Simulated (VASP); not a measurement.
# S (Fd-3m) in VASP: relaxation of cell and atoms with PBEsol

Aim: the relaxation of cell and atoms of S with PBEsol.

Program: VASP 6.6.1. These are calculated values, not measurements. Logs are shortened: lines on timing, memory, paths and dates and some standing lists are left out, and cuts for length are marked.

**1. The cell of the first run**

The structure is cubic, space group Fd-3m (No. 227). Conventional cell: a = 5.659 Å, b = 5.659 Å, c = 5.659 Å, α = 90.00°, β = 90.00°, γ = 90.00°. S (site symmetry -43m) has 4 S at 2.45 Å within 3.2 Å.

This isn't the form of S at room conditions, which is orthorhombic, of S8 rings.

**2. Relaxation of cell and atoms, PBEsol**

INCAR

```
ALGO = Normal ; EDIFF = 1E-6
EDIFFG = -0.01 ; ENCUT = 600
GGA = PS ; IBRION = 2
ISIF = 3 ; ISMEAR = 0
LASPH = True ; LCHARG = False
LREAL = False ; LWAVE = False
NELM = 60 ; NSW = 100
PREC = Accurate ; SIGMA = 0.1
```

KPOINTS

```
k-points
0
Gamma
  18 18 18
```

POSCAR

```
S
1.0
    0.0000000000      2.8296528682      2.8296528682
    2.8296528682      0.0000000000      2.8296528682
    2.8296528682      2.8296528682      0.0000000000
S
2
Direct
    0.0000000000      0.0000000000      0.0000000000
    0.2500000000      0.2500000000      0.2500000000
```

Potentials or basis: VASP PAW PBE potentials, release 64 (S).

Launch:

```
cat potpaw_PBE.64/S/POTCAR > POTCAR
mpirun -np 1 vasp_std > vasp.out
```

OUTCAR:

```text
EDIFF = 1E-6
   EDIFFG = -0.01
   ENCUT = 600
   GGA = PS
   IBRION = 2
   ISIF = 3
   ISMEAR = 0
   LASPH = True
   LREAL = False
   NELM = 60
   NSW = 100
   PREC = Accurate

 ion  position               nearest neighbor table
   1  0.000  0.000  0.000-   2 2.45   2 2.45   2 2.45   2 2.45
   2  0.250  0.250  0.250-   1 2.45   1 2.45   1 2.45   1 2.45

  LATTYP: Found a face centered cubic cell.
 ALAT       =     5.6593057364

  Lattice vectors:

 A1 = (   0.0000000000,   2.8296528682,   2.8296528682)
 A2 = (   2.8296528682,   0.0000000000,   2.8296528682)
 A3 = (   2.8296528682,   2.8296528682,   0.0000000000)

Analysis of symmetry for initial positions (statically):
=====================================================================
 Subroutine PRICEL returns:
 Original cell was already a primitive cell.

 Routine SETGRP: Setting up the symmetry group for a
 face centered cubic supercell.

 Subroutine GETGRP returns: Found 48 space group operations
 (whereof 24 operations were pure point group operations)
 out of a pool of 48 trial point group operations.

The static configuration has the point symmetry T_d .
 The point group associated with its full space group is O_h .

Analysis of symmetry for dynamics (positions and initial velocities):
=====================================================================
 Subroutine PRICEL returns:
 Original cell was already a primitive cell.

 Routine SETGRP: Setting up the symmetry group for a
 face centered cubic supercell.

 Subroutine GETGRP returns: Found 48 space group operations
 (whereof 24 operations were pure point group operations)
 out of a pool of 48 trial point group operations.

The dynamic configuration has the point symmetry T_d .
 The point group associated with its full space group is O_h .

 Subroutine INISYM returns: Found 48 space group operations
 (whereof 24 operations are pure point group operations),
 and found     1 'primitive' translations

----------------------------------------------------------------------------------------

                                     Primitive cell

  volume of cell :      45.3137

  direct lattice vectors                    reciprocal lattice vectors
     0.000000000  2.829652868  2.829652868    -0.176700120  0.176700120  0.176700120
     2.829652868  0.000000000  2.829652868     0.176700120 -0.176700120  0.176700120
     2.829652868  2.829652868  0.000000000     0.176700120  0.176700120 -0.176700120

  length of vectors
     4.001733463  4.001733463  4.001733463     0.306053585  0.306053585  0.306053585

  position of ions in fractional coordinates (direct lattice)
     0.000000000  0.000000000  0.000000000
     0.250000000  0.250000000  0.250000000

  ion indices of the primitive-cell ions
   primitive index   ion index
                 1           1
                 2           2

----------------------------------------------------------------------------------------

 KPOINTS: k-points

Automatic generation of k-mesh.
 Grid dimensions read from file:
 generate k-points for:   18   18   18

 Generating k-lattice:

  Cartesian coordinates                     Fractional coordinates (reciprocal lattice)
    -0.009816673  0.009816673  0.009816673     0.055555556  0.000000000  0.000000000
     0.009816673 -0.009816673  0.009816673     0.000000000  0.055555556  0.000000000
     0.009816673  0.009816673 -0.009816673     0.000000000  0.000000000  0.055555556

  Length of vectors
     0.017002977  0.017002977  0.017002977

  Shift w.r.t. Gamma in fractional coordinates (k-lattice)
     0.000000000  0.000000000  0.000000000

 Subroutine IBZKPT returns following result:
[... 53 lines left out ...]
   IBRION =      2    ionic relax: 0-MD 1-quasi-New 2-CG
   NFREE  =      1    steps in history (QN), initial steepest desc. (CG)
   ISIF   =      3    stress and relaxation
   ISYM   =      2    0-nonsym 1-usesym 2-fastsym
   POTIM  = 0.5000    time-step for ionic-motion
   TEBEG  =    0.0;   TEEND  =   0.0 temperature during run
   PSTRESS=    0.0 pullay stress
   NELECT =      12.0000    total number of electrons
   NUPDOWN=      -1.0000    fix difference up-down
   EMIN   =  10.00;   EMAX   =-10.00  energy-range for DOS
   EFERMI =   0.00;   METHOD = LEGACY
   ISMEAR =     0;   SIGMA  =   0.10  broadening in eV -4-tet -1-fermi 0-gaus
   EFERMI_NEDOS =   21; number of points for ismear=-14 and -15
   IALGO  =     38    algorithm
   IMIX   =      4    mixing-type and parameters
     AMIX     =   0.40;   BMIX     =  1.00
     AMIX_MAG =   1.60;   BMIX_MAG =  1.00
  volume/ion in A,a.u.               =      22.66       152.90
  Fermi-wavevector in a.u.,A,eV,Ry     =   1.051297  1.986663 15.037504  1.105225
  Thomas-Fermi vector in A             =   2.186334
   LORBIT       =      0    0 simple, 1 ext, 2 COOP (PROOUT), +10 PAW based schemes
   GGA     = PS    functional components
   LHFCALC =     F    Hartree Fock is set to
   AEXX    =    0.0000 exact exchange contribution
   IVDW    =     0    specifies the selected vdW correction
   LEPSILON=     F    determine dielectric tensor
   LRPA    =     F    only Hartree local field effects (RPA)
 conjugate gradient relaxation of ions
 non-spin polarized calculation
 Gauss-broadening in eV      SIGMA  =   0.10
  energy-cutoff  :      600.00
  volume of cell :       45.31
 maximum number of plane-waves:      1530
   NGX = 15   NGY = 15   NGZ = 15

--------------------------------------- Ionic step        1  -------------------------------------------

 number of electron      12.0000000 magnetization

 Free energy of the ion-electron system (eV)
  ---------------------------------------------------
  ext. energy  EPLUGINS =         0.00000000
  ---------------------------------------------------
  free energy    TOTEN  =        -6.92431163 eV

  energy without entropy =       -6.91441715  energy(sigma->0) =       -6.91936439

------------------------ aborting loop because EDIFF is reached ----------------------------------------

  FORCE on cell =-STRESS in cart. coord.  units (eV):
  Direction    XX          YY          ZZ          XY          YZ          ZX
  --------------------------------------------------------------------------------------
  -------------------------------------------------------------------------------------
  Total        0.1800103      0.1800103      0.1800103     -0.0000000      0.0000000      0.0000000
  in kB        6.3647068      6.3647068      6.3647068     -0.0000000      0.0000000      0.0000000
  external PRESSURE =       6.3647068 kB  Pullay stress =       0.0000000 kB

 VOLUME and BASIS-vectors are now :
 -----------------------------------------------------------------------------
  energy-cutoff  :      600.00
  volume of cell :       45.31
      direct lattice vectors                 reciprocal lattice vectors
     0.000000000  2.829652868  2.829652868    -0.176700120  0.176700120  0.176700120
     2.829652868  0.000000000  2.829652868     0.176700120 -0.176700120  0.176700120
     2.829652868  2.829652868  0.000000000     0.176700120  0.176700120 -0.176700120

 POSITION                                       TOTAL-FORCE (eV/Angst)
 -----------------------------------------------------------------------------------
      0.00000      0.00000      0.00000         0.000000      0.000000     -0.000000
      1.41483      1.41483      1.41483         0.000000     -0.000000      0.000000
 -----------------------------------------------------------------------------------
    total drift:                               -0.000000      0.000000      0.000000

  FREE ENERGIE OF THE ION-ELECTRON SYSTEM (eV)
  ---------------------------------------------------
  free  energy   TOTEN  =        -6.9243116326 eV

  energy  without entropy=       -6.9144171462  energy(sigma->0) =       -6.91936439

--------------------------------------- Ionic step        2  -------------------------------------------

 number of electron      12.0000002 magnetization

 Free energy of the ion-electron system (eV)
  ---------------------------------------------------
  ext. energy  EPLUGINS =         0.00000000
  ---------------------------------------------------
  free energy    TOTEN  =        -6.92545772 eV

  energy without entropy =       -6.91544481  energy(sigma->0) =       -6.92045127

 E-fermi :   3.9530     XC(G=0):  -9.1583

 val. band max:        3.9430530602   @ k =  -0.3333   0.0556   0.0000
 cond. band min:       3.9569721809   @ k =  -0.3333   0.1667   0.0556
 fundamental gap:      0.0139191207
 Fermi energy:         3.9529568590

 k-point     1 :       0.0000    0.0000    0.0000
  band No.  band energies     occupation
      1     -12.1973      2.00000
      2      -4.8677      2.00000
      3      -0.0964      2.00000
      4      -0.0964      2.00000
      5      -0.0964      2.00000
      6       2.9360      2.00000
      7       2.9360      2.00000
      8       2.9360      2.00000
      9       9.3215      0.00000
     10      11.6513      0.00000
[... 287 lines left out ...]
 k-point    24 :      -0.2222    0.0556    0.0000
  band No.  band energies     occupation
      1     -11.6910      2.00000
      2      -6.3656      2.00000
      3      -0.8476      2.00000
      4      -0.4782      2.00000
      5       0.1104      2.00000
      6       3.5447      2.00000
      7       3.6423      1.99999
      8       4.2264      0.00011
      9      10.7582      0.00000
     10      10.7739      0.00000

 [... further k-points ...]
[... 5 lines left out ...]
  --------------------------------------------------------------------------------------
  -------------------------------------------------------------------------------------
  Total       -0.0053510     -0.0053510     -0.0053510     -0.0000000     -0.0000000      0.0000000
  in kB       -0.1867545     -0.1867545     -0.1867545     -0.0000000     -0.0000000      0.0000000
  external PRESSURE =      -0.1867545 kB  Pullay stress =       0.0000000 kB

 VOLUME and BASIS-vectors are now :
 -----------------------------------------------------------------------------
  energy-cutoff  :      600.00
  volume of cell :       45.91
      direct lattice vectors                 reciprocal lattice vectors
    -0.000000000  2.841939466  2.841939466    -0.175936189  0.175936189  0.175936189
     2.841939466  0.000000000  2.841939466     0.175936189 -0.175936189  0.175936189
     2.841939466  2.841939466  0.000000000     0.175936189  0.175936189 -0.175936189

 POSITION                                       TOTAL-FORCE (eV/Angst)
 -----------------------------------------------------------------------------------
      2.84194      2.84194      5.68388        -0.000000     -0.000000      0.000000
      1.42097      1.42097      1.42097         0.000000      0.000000     -0.000000
 -----------------------------------------------------------------------------------
    total drift:                               -0.000000     -0.000000     -0.000000

  FREE ENERGIE OF THE ION-ELECTRON SYSTEM (eV)
  ---------------------------------------------------
  free  energy   TOTEN  =        -6.9254577173 eV

  energy  without entropy=       -6.9154448147  energy(sigma->0) =       -6.92045127

 reached required accuracy - stopping structural energy minimisation
```

Run time: 34 s. Hardware: 1 thread of Intel Xeon 6975P-C (Granite Rapids), shared host; peak memory 0.23 GiB.

What came out:

```yaml
Free_energy: -6.9255 eV
Relaxed_volume: 22.95 Å³/atom
Relaxed_cell: a = 4.019 Å, b = 4.019 Å, c = 4.019 Å, α = 60.00°, β = 60.00°, γ = 60.00°
Space_group_after_relaxing_to_0.1_Å: Fd-3m (No. 227)
Energy_gained_by_relaxing: 0.6 meV/atom
Ionic_steps: 2
Pressure_after_relaxing: 0.0 GPa
Band_gap_on_the_k_mesh: zero (bands 6 and 7 overlap by 1.32 eV)
```

Step by step:
```tsv
step	energy change (eV)	largest force (eV/Å)	pressure (GPa)	volume (Å³)
1	0.0000	0.0000	0.64	45.31
2	-0.0011	0.0000	-0.02	45.91
```

Final structure:
```
S
1.0
     0.00000    2.84194    2.84194
     2.84194    0.00000    2.84194
     2.84194    2.84194    0.00000
S
2
Direct
  0.00000 0.00000 0.00000
  0.25000 0.25000 0.25000
```

Levels at points of the mesh, in eV from the Fermi level:
```tsv
k point	band 3	band 4	band 5	band 6	band 7	band 8	band 9	band 10
(0.00, 0.00, 0.00)	-4.05	-4.05	-4.05	-1.02	-1.02	-1.02	5.37	7.70
(0.50, 0.00, 0.00)	-4.86	-4.86	-4.41	0.20	0.20	2.24	7.38	8.03
(0.50, 0.50, 0.00)	-5.78	-5.78	-2.11	-2.11	2.52	2.52	6.71	6.71
```

Caveat: the PAW data sets were made with another functional, which shifts forces and pressure a little.
